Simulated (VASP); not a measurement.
Here is a VASP 6.6.1 calculation.

Contents of INCAR:

```
ALGO = Normal
EDIFF = 1E-6
ENCUT = 600
GGA = PE
GGA_COMPAT = F
ISIF = 2
ISMEAR = 0
LASPH = T
LCHARG = T
LELF = T
LMAXMIX = 6
LREAL = F
LVHAR = T
LWAVE = F
NBANDS = 32
NELM = 200
PREC = Accurate
SIGMA = 0.1
```

The input KPOINTS:

```
k-points
0
Gamma
  10 10 10
```

POSCAR

```
NdAgO4
1.0
    0.0000000000      3.2925224657      3.2925224657
    3.2925224657      0.0000000000      3.2925224657
    3.2925224657      3.2925224657      0.0000000000
Nd Ag O
1 1 4
Direct
    0.7500000000      0.7500000000      0.7500000000
    0.0000000000      0.0000000000      0.0000000000
    0.3761232395      0.3761232395      0.8716302816
    0.8716302816      0.3761232395      0.3761232395
    0.3761232395      0.3761232395      0.3761232395
    0.3761232395      0.8716302816      0.3761232395
```

Potentials or basis: VASP PAW PBE potentials, release 64 (Nd_3, Ag, O), 4f in core.

Launch:

```bash
$ cat potpaw_PBE.64/Nd_3/POTCAR potpaw_PBE.64/Ag/POTCAR potpaw_PBE.64/O/POTCAR > POTCAR
$ mpirun -np 1 vasp_std > vasp.out
```

(1) What does it give for the band gap on the k mesh?

(2) What does it give for the pressure?

Results:

(1) zero (bands 23 and 24 overlap by 0.34 eV).

(2) -0.2 GPa.

Caveat: spin-orbit coupling is left out, which moves the levels of the heavy elements; the 4f electrons are frozen in the core, so they carry no moment and show no levels; the run has no spin polarisation.

Timing: the PBE single point behind this (6 atoms in its input) took 2.6 min on one MPI rank of AMD EPYC 7R43 (Zen 3). The host was shared with other jobs.
